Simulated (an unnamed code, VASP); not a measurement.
**Two plane-wave programs on MgO**

Contents of POSCAR:

```
MgO
1.0
    2.9380209034      0.0000000000      0.0000000000
   -1.4690104517      2.5444007392      0.0000000000
    0.0000000000      0.0000000000      2.6796800000
Mg O
1 1
Direct
   -0.0101721023      0.0277907002      0.0000000000
    0.3333333333      0.6666666667      0.5000000000
```

The input INCAR.step1:

```
  PREC = Accurate
  ENCUT = 920
  ISMEAR = 0
  SIGMA = 0.05
  LREAL = False
  LASPH = True
  NELM = 120
  NBANDS = 15
  GGA = PE
  ALGO = Normal
  EDIFF = 1E-5
  LWAVE = True
  LCHARG = False
  GGA_COMPAT = False
```

Contents of INCAR.step2:

```
  PREC = Accurate
  ENCUT = 920
  EDIFF = 1E-6
  ISMEAR = 0
  SIGMA = 0.05
  LREAL = False
  LASPH = True
  NELM = 120
  ALGO = Normal
  ISIF = 2
  LWAVE = False
  LCHARG = False
  METAGGA = R2SCAN
  LMIXTAU = True
  NBANDS = 15
  ISTART = 1
  GGA_COMPAT = False
```

File KPOINTS:

```
Automatic mesh
0
Gamma
  9 9 8
```

Input for the unnamed code:

```yaml
crystal:
  lattice:
    - [2.9380209034, 0.0, 0.0]
    - [-1.4690104517, 2.5444007392, 0.0]
    - [0.0, 0.0, 2.67968]
  atoms:
    - { symbol: Mg, position: [-0.0101721023, 0.0277907002, 0.0] }
    - { symbol: O, position: [0.3333333333, 0.6666666667, 0.5] }
basis:
  ecutwfc: 500
kpoints:
  mp_grid: { grid: [9, 9, 8] }
hamiltonian:
  xc: r2scan
scf:
  occupations: { method: gaussian, width: 0.05 }
output:
  forces: true
  stress: true
  eigenvalues: true
```

Change from the starting cell: all Mg atoms moved -0.100 Å, as atom 1 along Cartesian [1 -1 0].

Alike in both runs: task single point; functional r2SCAN; k mesh 9 × 9 × 8; occupations gaussian, width 0.05 eV; no spin polarisation.

|  | VASP | unnamed code |
| --- | --- | --- |
| version | VASP 6.6.1 | unnamed code |
| potentials or method | VASP PAW PBE potentials, release 64 (Mg_sv, O) | scalar-relativistic, plane waves, PAW |
| plane-wave cutoff (eV) | 920 | 500 |
| valence electrons in the cell | 16 | 16 |

VASP gave:

| Property | Result |
| --- | --- |
| gap on the k mesh at the Fermi level (eV) | 3.78 |
| least direct gap on the mesh (eV) | 4.21 |
| pressure (GPa) | -4.2 |
| traceless stress, the component that is largest in VASP (GPa) | -0.46 |
| rms of the force components (eV/Å) | 0.180 |

**Question.** Estimate the unnamed code's values.

**Answer.** gap on the k mesh at the Fermi level (eV): 3.76; least direct gap on the mesh (eV): 4.19; pressure (GPa): -4.6; traceless stress, the component that is largest in VASP (GPa): -0.38; rms of the force components (eV/Å): 0.174.

VASP's potentials were made for PBE, not for r2SCAN. Atom by atom the forces differ by 0.007 eV/Å (rms over components). With one functional, cell and mesh, what is left measures potentials, basis and numerics.

Cost of the runs:

- unnamed code: 11 s of wall time on 1 thread (processor not recorded), started by `dft run input.yaml --threads 1 --pin off --max-ram 1228MiB --backend cpu --events-out ev --progress --plain --runs-dir out`.

Each time is that of a single run on a host shared with other jobs, which can slow it. A time includes anything else that the run computed. The unnamed code was a development build.
